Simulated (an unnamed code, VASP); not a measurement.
## One calculation of ScAs3, two programs

```xyz
4
Lattice="4.2485 0.0000 0.0000 0.0000 4.2485 0.0000 0.0000 0.0000 4.2485" Properties=species:S:1:pos:R:3 pbc="T T T"
Sc    0.0000    0.0000    0.0000
As    0.0000    2.1243    2.1243
As    2.1243    0.0000    2.1243
As    2.1243    2.1243    0.0000
```

Alike in both runs: functional PBE; k mesh 4 × 4 × 4; no spin polarisation.

The unnamed code relaxed the structure, and its values are those at the end. VASP's run is a single point on that final structure, the one shown.

|  | VASP | unnamed code |
| --- | --- | --- |
| version | VASP 6.6.1 | unnamed code |
| potentials or method | VASP PAW PBE potentials, release 64 (Sc_sv, As), cutoff 500 eV | PAW plane waves |
| occupations | fermi-dirac, width 0.1 eV | fermi-dirac |
| valence electrons in the cell | 26 | 56 |

|  | VASP | unnamed code | unnamed code less VASP |
| --- | --- | --- | --- |
| gap on the k mesh at the Fermi level (eV) | none | none | - |
| pressure (GPa) | 0.2 | 0.0 | -0.21 |

A gap of «none» marks a metal or a gap that the smearing closes. VASP's potentials hold 26 valence electrons a cell and the unnamed code's 56, so a difference there can come from the potentials and not from the codes.

The k mesh is coarse, so the values compare programs but aren't converged.
